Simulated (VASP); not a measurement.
# LaB6 (Pm-3m) in VASP: notebook

Runs on LaB6. Level: r2SCAN. Tasks: single point, relaxation of cell and atoms.

Everything below comes from runs of VASP 6.6.1. Logs are shortened: lines on timing, memory, paths and dates and some standing lists are left out, and cuts for length are marked.

## 1. The cell of the first run

The structure is cubic, space group Pm-3m (No. 221). Conventional cell: a = 4.152 Å, b = 4.152 Å, c = 4.152 Å, α = 90.00°, β = 90.00°, γ = 90.00°. La (site symmetry m-3m) has 24 B at 3.05 Å and 6 La at 4.15 Å within 4.2 Å. Within 2.2 Å of B (site symmetry 4mm) lie 5 B at 1.66 to 1.76 Å.

## 2. Single point, r2SCAN

File POSCAR:

```
LaB6
1.0
    4.1520219289      0.0000000000      0.0000000000
    0.0000000000      4.1520219289      0.0000000000
    0.0000000000      0.0000000000      4.1520219289
La B
1 6
Direct
    0.0000000000      0.0000000000      0.0000000000
    0.5000000000      0.5000000000      0.1999057508
    0.5000000000      0.5000000000      0.8000942492
    0.1999057508      0.5000000000      0.5000000000
    0.8000942492      0.5000000000      0.5000000000
    0.5000000000      0.1999057508      0.5000000000
    0.5000000000      0.8000942492      0.5000000000
```

File INCAR.step1:

```
ALGO = Normal ; EDIFF = 1E-5
ENCUT = 550 ; GGA = PE
GGA_COMPAT = F ; ISMEAR = 1
LASPH = T ; LCHARG = F
LMAXMIX = 6 ; LREAL = F
LWAVE = T ; NBANDS = 24
NELM = 200 ; PREC = Accurate
SIGMA = 0.0104
```

File INCAR.step2:

```
ALGO = Normal ; EDIFF = 1E-6
ENCUT = 550 ; GGA_COMPAT = F
ISIF = 2 ; ISMEAR = 1
ISTART = 1 ; LASPH = T
LCHARG = T ; LELF = T
LMAXMIX = 6 ; LMIXTAU = T
LREAL = F ; LVHAR = T
LWAVE = F ; METAGGA = R2SCAN
NBANDS = 24 ; NELM = 200
PREC = Accurate ; SIGMA = 0.0104
```

File KPOINTS:

```
k-points
0
Gamma
  6 6 6
```

Potentials or basis: VASP PAW PBE potentials, release 64 (La, B).

Started as:

```console
$ cat potpaw_PBE.64/La/POTCAR potpaw_PBE.64/B/POTCAR > POTCAR
$ cp INCAR.step1 INCAR
$ mpirun -np 1 vasp_std > vasp.out
$ cp INCAR.step2 INCAR
$ mpirun -np 1 vasp_std > vasp.out
```

OUTCAR:

```text
EDIFF = 1E-6
   ENCUT = 550
   ISIF = 2
   ISMEAR = 1
   ISTART = 1
   LASPH = T
   LREAL = F
   METAGGA = R2SCAN
   NELM = 200
   PREC = Accurate

 ion  position               nearest neighbor table
   1  0.000  0.000  0.000-
   2  0.500  0.500  0.200-   3 1.66   4 1.76   5 1.76   6 1.76   7 1.76
   3  0.500  0.500  0.800-   2 1.66   4 1.76   5 1.76   6 1.76   7 1.76
   4  0.200  0.500  0.500-   5 1.66   3 1.76   2 1.76   6 1.76   7 1.76
   5  0.800  0.500  0.500-   4 1.66   3 1.76   2 1.76   6 1.76   7 1.76
   6  0.500  0.200  0.500-   7 1.66   3 1.76   4 1.76   5 1.76   2 1.76
   7  0.500  0.800  0.500-   6 1.66   3 1.76   4 1.76   5 1.76   2 1.76

  LATTYP: Found a simple cubic cell.
 ALAT       =     4.1520219289

  Lattice vectors:

 A1 = (   4.1520219289,   0.0000000000,   0.0000000000)
 A2 = (   0.0000000000,   4.1520219289,   0.0000000000)
 A3 = (   0.0000000000,   0.0000000000,   4.1520219289)

Analysis of symmetry for initial positions (statically):
=====================================================================
 Subroutine PRICEL returns:
 Original cell was already a primitive cell.

 Routine SETGRP: Setting up the symmetry group for a
 simple cubic supercell.

 Subroutine GETGRP returns: Found 48 space group operations
 (whereof 48 operations were pure point group operations)
 out of a pool of 48 trial point group operations.

The static configuration has the point symmetry O_h .

Analysis of symmetry for dynamics (positions and initial velocities):
=====================================================================
 Subroutine PRICEL returns:
 Original cell was already a primitive cell.

 Routine SETGRP: Setting up the symmetry group for a
 simple cubic supercell.

 Subroutine GETGRP returns: Found 48 space group operations
 (whereof 48 operations were pure point group operations)
 out of a pool of 48 trial point group operations.

The dynamic configuration has the point symmetry O_h .

 Subroutine INISYM returns: Found 48 space group operations
 (whereof 48 operations are pure point group operations),
 and found     1 'primitive' translations

----------------------------------------------------------------------------------------

                                     Primitive cell

  volume of cell :      71.5779

  direct lattice vectors                    reciprocal lattice vectors
     4.152021929  0.000000000  0.000000000     0.240846512  0.000000000  0.000000000
     0.000000000  4.152021929  0.000000000     0.000000000  0.240846512  0.000000000
     0.000000000  0.000000000  4.152021929     0.000000000  0.000000000  0.240846512

  length of vectors
     4.152021929  4.152021929  4.152021929     0.240846512  0.240846512  0.240846512

  position of ions in fractional coordinates (direct lattice)
     0.000000000  0.000000000  0.000000000
     0.500000000  0.500000000  0.199905751
     0.500000000  0.500000000  0.800094249
     0.199905751  0.500000000  0.500000000
     0.800094249  0.500000000  0.500000000
     0.500000000  0.199905751  0.500000000
     0.500000000  0.800094249  0.500000000

  ion indices of the primitive-cell ions
   primitive index   ion index
                 1           1
                 2           2
                 3           3
                 4           4
                 5           5
                 6           6
                 7           7

----------------------------------------------------------------------------------------

 KPOINTS: k-points

Automatic generation of k-mesh.
 Grid dimensions read from file:
 generate k-points for:    6    6    6

 Generating k-lattice:

  Cartesian coordinates                     Fractional coordinates (reciprocal lattice)
     0.040141085  0.000000000  0.000000000     0.166666667  0.000000000  0.000000000
     0.000000000  0.040141085  0.000000000     0.000000000  0.166666667  0.000000000
     0.000000000  0.000000000  0.040141085     0.000000000  0.000000000  0.166666667

  Length of vectors
     0.040141085  0.040141085  0.040141085

[... 46 lines left out ...]

 Free energy of the ion-electron system (eV)
  ---------------------------------------------------
  ext. energy  EPLUGINS =         0.00000000
  ---------------------------------------------------
  free energy    TOTEN  =       -78.21116132 eV

  energy without entropy =      -78.21104213  energy(sigma->0) =      -78.21112159

 E-fermi :   8.8188     XC(G=0): -11.9430

 val. band max:        8.8155300323   @ k =   0.5000   0.3333   0.0000
 cond. band min:       8.8756274712   @ k =   0.1667   0.1667   0.0000
 fundamental gap:      0.0600974389
 Fermi energy:         8.8187700793

 k-point     1 :       0.0000    0.0000    0.0000
  band No.  band energies     occupation
      1     -25.6258      2.00000
      2      -8.9263      2.00000
      3      -8.9263      2.00000
      4      -8.9263      2.00000
      5      -7.8393      2.00000
      6       0.3589      2.00000
[... 16 lines left out ...]
     23      11.0325      0.00000
     24      12.1529      0.00000

 k-point     2 :       0.1667    0.0000    0.0000
  band No.  band energies     occupation
      1     -25.6194      2.00000
      2      -9.2145      2.00000
      3      -8.9055      2.00000
      4      -8.9055      2.00000
      5      -7.5259      2.00000
      6      -0.9450      2.00000
[... 16 lines left out ...]
     23      11.2160      0.00000
     24      11.9630      0.00000

 k-point     3 :       0.3333    0.0000    0.0000
  band No.  band energies     occupation
      1     -25.6067      2.00000
      2      -9.6079      2.00000
      3      -8.8634      2.00000
      4      -8.8634      2.00000
      5      -7.0407      2.00000
      6      -2.1403      2.00000
[... 16 lines left out ...]
     23      11.2279      0.00000
     24      11.2279      0.00000
[... 406 lines left out ...]
 k-point    19 :       0.5000    0.5000    0.3333
  band No.  band energies     occupation
      1     -25.5586      2.00000
      2      -9.2397      2.00000
      3      -9.2397      2.00000
      4      -9.0976      2.00000
      5      -7.0037      2.00000
      6      -1.8701      2.00000
[... 16 lines left out ...]
     23      12.8650      0.00000
     24      12.8902      0.00000

 k-point    20 :       0.5000    0.5000    0.5000
  band No.  band energies     occupation
      1     -25.5528      2.00000
      2      -9.1986      2.00000
      3      -9.1986      2.00000
      4      -9.1986      2.00000
      5      -6.9048      2.00000
      6      -2.0277      2.00000
[... 16 lines left out ...]
     23      13.1931      0.00000
     24      13.4451      0.00000

------------------------ aborting loop because EDIFF is reached ----------------------------------------

  FORCE on cell =-STRESS in cart. coord.  units (eV):
  Direction    XX          YY          ZZ          XY          YZ          ZX
  --------------------------------------------------------------------------------------
  -------------------------------------------------------------------------------------
  Total       -0.0016137     -0.0016137     -0.0016137     -0.0000000     -0.0000000     -0.0000000
  in kB       -0.0361205     -0.0361205     -0.0361205     -0.0000000     -0.0000000     -0.0000000
  external PRESSURE =      -0.0361205 kB  Pullay stress =       0.0000000 kB

 VOLUME and BASIS-vectors are now :
 -----------------------------------------------------------------------------
  energy-cutoff  :      550.00
  volume of cell :       71.58
      direct lattice vectors                 reciprocal lattice vectors
     4.152021929  0.000000000  0.000000000     0.240846512  0.000000000  0.000000000
     0.000000000  4.152021929  0.000000000     0.000000000  0.240846512  0.000000000
     0.000000000  0.000000000  4.152021929     0.000000000  0.000000000  0.240846512

 POSITION                                       TOTAL-FORCE (eV/Angst)
 -----------------------------------------------------------------------------------
      0.00000      0.00000      0.00000         0.000000      0.000000     -0.000000
      2.07601      2.07601      0.83001        -0.000000      0.000000     -0.020393
      2.07601      2.07601      3.32201         0.000000     -0.000000      0.020393
      0.83001      2.07601      2.07601        -0.020393      0.000000      0.000000
      3.32201      2.07601      2.07601         0.020393     -0.000000     -0.000000
      2.07601      0.83001      2.07601         0.000000     -0.020393      0.000000
      2.07601      3.32201      2.07601        -0.000000      0.020393     -0.000000
 -----------------------------------------------------------------------------------
    total drift:                               -0.000000     -0.000000     -0.000000

  FREE ENERGIE OF THE ION-ELECTRON SYSTEM (eV)
  ---------------------------------------------------
  free  energy   TOTEN  =       -78.2111613248 eV

  energy  without entropy=      -78.2110421251  energy(sigma->0) =      -78.21112159
```

Wall time 83 s (1 thread of Intel Xeon 8259CL, shared host); peak memory 0.21 GiB.

What came out:

| Property | Result |
| --- | --- |
| Free energy | -78.2112 eV |
| Pressure | 0.0 GPa |
| Largest force | 0.020 eV/Å |
| Band gap on the k mesh | zero (an odd number of electrons rules out a gap without spin polarisation) |

Forces on the atoms (eV/Å):
```
La   0.000  0.000  0.000
B    0.000  0.000 -0.020
B    0.000  0.000  0.020
B   -0.020  0.000  0.000
B    0.020  0.000  0.000
B    0.000 -0.020  0.000
B    0.000  0.020  0.000
```

Levels at points of the mesh, in eV from the Fermi level:
```tsv
k point	band 10	band 11	band 12	band 13	band 14	band 15	band 16	band 17	band 18	band 19
(0.00, 0.00, 0.00)	-7.57	-7.57	-2.06	-2.06	-2.06	0.20	0.20	0.20	1.58	1.58
(0.50, 0.00, 0.00)	-7.08	-3.79	-3.79	-3.47	-2.60	-1.65	1.59	1.59	1.64	2.12
(0.50, 0.50, 0.00)	-6.56	-4.79	-4.79	-3.15	-3.15	1.12	1.12	2.15	2.18	2.18
(0.50, 0.50, 0.50)	-5.13	-5.13	-2.62	-2.62	-2.62	1.61	1.95	1.95	1.95	1.98
```

Caveat: the PAW data sets were made with another functional, which shifts forces and pressure a little; spin-orbit coupling is left out, which moves the levels of the heavy elements; an odd number of electrons without spin polarisation forces a metal; a magnetic or distorted state may lie lower.

## 3. Relaxation of cell and atoms, r2SCAN

File POSCAR:

```
LaB6
1.0
    4.1546030000      0.0000000000      0.0000000000
    0.0000000000      4.1546030000      0.0000000000
    0.0000000000      0.0000000000      4.1546030000
La B
1 6
Direct
    0.0000000000      0.0000000000      0.0000000000
    0.5000000000      0.5000000000      0.2070000000
    0.5000000000      0.5000000000      0.7930000000
    0.2070000000      0.5000000000      0.5000000000
    0.7930000000      0.5000000000      0.5000000000
    0.5000000000      0.2070000000      0.5000000000
    0.5000000000      0.7930000000      0.5000000000
```

File INCAR.step1:

```
SYSTEM = LaB6
PREC     = Accurate       ! precision mode
ENCUT    = 550            ! plane-wave cutoff, eV
ISMEAR   = 1              ! smearing method
SIGMA    = 0.0104         ! smearing width, eV
LREAL    = .False.        ! projectors in reciprocal space
LASPH    = .True.         ! aspherical terms in the spheres
NELM     = 200            ! most SCF steps
GGA      = PE             ! functional
ALGO     = Normal         ! electronic algorithm
EDIFF    = 1E-5           ! SCF threshold, eV
LWAVE    = .True.         ! write WAVECAR
LCHARG   = .False.        ! write CHGCAR
GGA_COMPAT= .False.      
IBRION   = 2              ! ionic algorithm
ISIF     = 3              ! what is computed and relaxed
EDIFFG   = -0.005         ! ionic threshold
NELMIN   = 4            
NSW      = 100            ! ionic steps
LMAXMIX  = 6              ! l up to which the mixer works
```

File INCAR.step2:

```
SYSTEM = LaB6
PREC     = Accurate       ! precision mode
ENCUT    = 550            ! plane-wave cutoff, eV
EDIFF    = 1E-7           ! SCF threshold, eV
ISMEAR   = 1              ! smearing method
SIGMA    = 0.0104         ! smearing width, eV
LREAL    = .False.        ! projectors in reciprocal space
LASPH    = .True.         ! aspherical terms in the spheres
NELM     = 200            ! most SCF steps
ALGO     = Normal         ! electronic algorithm
ISIF     = 3              ! what is computed and relaxed
LWAVE    = .False.        ! write WAVECAR
LCHARG   = .False.        ! write CHGCAR
METAGGA  = R2SCAN         ! meta-GGA
LMIXTAU  = .True.       
IBRION   = 2              ! ionic algorithm
NSW      = 80             ! ionic steps
EDIFFG   = -0.03          ! ionic threshold
ISTART   = 1            
GGA_COMPAT= .False.      
NELMIN   = 4            
LMAXMIX  = 6              ! l up to which the mixer works
```

File KPOINTS:

```
Automatic mesh
0
Gamma
  6 6 6
  0 0 0
```

Potentials or basis: VASP PAW PBE potentials, release 64 (La, B).

Started as:

```console
$ cat potpaw_PBE.64/La/POTCAR potpaw_PBE.64/B/POTCAR > POTCAR
$ cp INCAR.step1 INCAR
$ mpirun -np 1 vasp_std > vasp.out
$ cp INCAR.step2 INCAR
$ mpirun -np 1 vasp_std > vasp.out
```

Wall time 6.2 min (1 thread of Intel Xeon 8259CL, shared host); peak memory 0.21 GiB.

Results (log left out):

```
Free energy                           : -78.2112 eV
Relaxed volume                        : 10.22 Å³/atom
Relaxed cell                          : a = 4.152 Å, b = 4.152 Å, c = 4.152 Å, α = 90.00°, β = 90.00°, γ = 90.00°
Space group after relaxing (to 0.1 Å) : Pm-3m (No. 221)
Energy gained by relaxing             : 23.9 meV/atom
Ionic steps                           : 6
Pressure after relaxing               : 0.0 GPa
Largest force after relaxing          : 0.008 eV/Å
Band gap on the k mesh                : zero (an odd number of electrons rules out a gap without spin polarisation)
```

Forces on the atoms (eV/Å):
```
La   0.000  0.000  0.000
B    0.000  0.000  0.008
B    0.000  0.000 -0.008
B    0.008  0.000  0.000
B   -0.008  0.000  0.000
B    0.000  0.008  0.000
B    0.000 -0.008  0.000
```

The path:
```tsv
step	energy change (eV)	largest force (eV/Å)	pressure (GPa)	volume (Å³)
1	0.0000	1.8662	1.93	71.71
2	0.5738	4.0272	-3.12	73.00
3	-0.1652	0.0092	-1.38	72.13
4	-0.1652	0.0279	-1.33	72.12
5	-0.1672	0.0226	0.54	71.35
6	-0.1676	0.0076	0.00	71.57
```

Final structure:
```
La B
1.0
     4.15186    0.00000    0.00000
     0.00000    4.15186    0.00000
     0.00000    0.00000    4.15186
La B
1 6
Direct
  0.00000 0.00000 0.00000
  0.50000 0.50000 0.19980
  0.50000 0.50000 0.80020
  0.19980 0.50000 0.50000
  0.80020 0.50000 0.50000
  0.50000 0.19980 0.50000
  0.50000 0.80020 0.50000
```

Levels at points of the mesh, in eV from the Fermi level:
```tsv
k point	band 11	band 12	band 13	band 14	band 15	band 16	band 17	band 18
(0.00, 0.00, 0.00)	-7.58	-2.05	-2.05	-2.05	0.20	0.20	0.20	1.58
(0.50, 0.00, 0.00)	-3.78	-3.78	-3.47	-2.60	-1.65	1.59	1.59	1.64
(0.50, 0.50, 0.00)	-4.79	-4.79	-3.15	-3.15	1.12	1.12	2.16	2.18
(0.50, 0.50, 0.50)	-5.13	-2.61	-2.61	-2.61	1.62	1.95	1.95	1.95
```

Caveat: the PAW data sets were made with another functional, which shifts forces and pressure a little; spin-orbit coupling is left out, which moves the levels of the heavy elements; an odd number of electrons without spin polarisation forces a metal; a magnetic or distorted state may lie lower.

## 4. Single point, r2SCAN

POSCAR is that of step 3.

File INCAR.step1:

```
PREC = Accurate
ENCUT = 550
ISMEAR = 1
SIGMA = 0.0104
LREAL = F
LASPH = T
NELM = 200
NBANDS = 24
GGA = PE
ALGO = Normal
EDIFF = 1E-5
LWAVE = T
LCHARG = F
GGA_COMPAT = F
LMAXMIX = 6
```

File INCAR.step2:

```
PREC = Accurate
ENCUT = 550
EDIFF = 1E-6
ISMEAR = 1
SIGMA = 0.0104
LREAL = F
LASPH = T
NELM = 200
ALGO = Normal
ISIF = 2
LWAVE = F
LCHARG = F
METAGGA = R2SCAN
LMIXTAU = T
NBANDS = 24
ISTART = 1
GGA_COMPAT = F
LMAXMIX = 6
```

File KPOINTS:

```
Automatic mesh
0
Gamma
  6 6 6
```

Started as:

```console
$ cat potpaw_PBE.64/La/POTCAR potpaw_PBE.64/B/POTCAR > POTCAR
$ cp INCAR.step1 INCAR
$ mpirun -np 1 vasp_std > vasp.out
$ cp INCAR.step2 INCAR
$ mpirun -np 1 vasp_std > vasp.out
```

Wall time 2.6 min (1 thread of Intel Xeon 8481C, shared host); peak memory 0.21 GiB.

It converged, with:

| Item | Value |
| --- | --- |
| Free energy | -78.0436 eV |
| Pressure | 1.9 GPa |
| Largest force | 1.866 eV/Å |
| Band gap on the k mesh | zero (an odd number of electrons rules out a gap without spin polarisation) |

Forces on the atoms (eV/Å):
```
La   0.000  0.000  0.000
B    0.000  0.000 -1.866
B    0.000  0.000  1.866
B   -1.866  0.000  0.000
B    1.866  0.000  0.000
B    0.000 -1.866  0.000
B    0.000  1.866  0.000
```

Levels at points of the mesh, in eV from the Fermi level:
```csv
k point,band 11,band 12,band 13,band 14,band 15,band 16,band 17,band 18
"(0.00, 0.00, 0.00)",-7.33,-2.41,-2.41,-2.41,0.32,0.32,0.32,1.60
"(0.50, 0.00, 0.00)",-3.95,-3.95,-3.41,-2.52,-2.04,1.53,1.57,1.57
"(0.50, 0.50, 0.00)",-4.91,-4.91,-3.11,-3.11,1.09,1.09,2.04,2.07
"(0.50, 0.50, 0.50)",-5.22,-2.70,-2.70,-2.70,1.34,1.86,1.86,1.86
```

Caveat: the PAW data sets were made with another functional, which shifts forces and pressure a little; spin-orbit coupling is left out, which moves the levels of the heavy elements; an odd number of electrons without spin polarisation forces a metal; a magnetic or distorted state may lie lower.

## 5. Overview

| task | cell | gap on the mesh (eV) | pressure (GPa) | largest force (eV/Å) |
| --- | --- | --- | --- | --- |
| single point | a = 4.152 Å, 7 atoms, atomic positions A | none | 0.0 | 0.02 |
| relaxation of cell and atoms | relaxed from a = 4.155 Å, 7 atoms, atomic positions B | none | 0.0 | 0.01 |
| single point | a = 4.155 Å, 7 atoms, atomic positions B | none | 1.9 | 1.87 |

Alike in all rows: level r2SCAN; potentials or basis VASP PAW PBE potentials, release 64 (La, B); no spin polarisation; k mesh 6 × 6 × 6; cutoff (eV) 550; smearing methfessel-paxton 0.0104 eV.

Caveats: the PAW data sets were made with another functional, which shifts forces and pressure a little; spin-orbit coupling is left out, which moves the levels of the heavy elements; an odd number of electrons without spin polarisation forces a metal; a magnetic or distorted state may lie lower.

Absolute energies hang on the potentials; compare differences alone.

The gap in the log of VASP goes by the Fermi energy; the results here count the filled bands.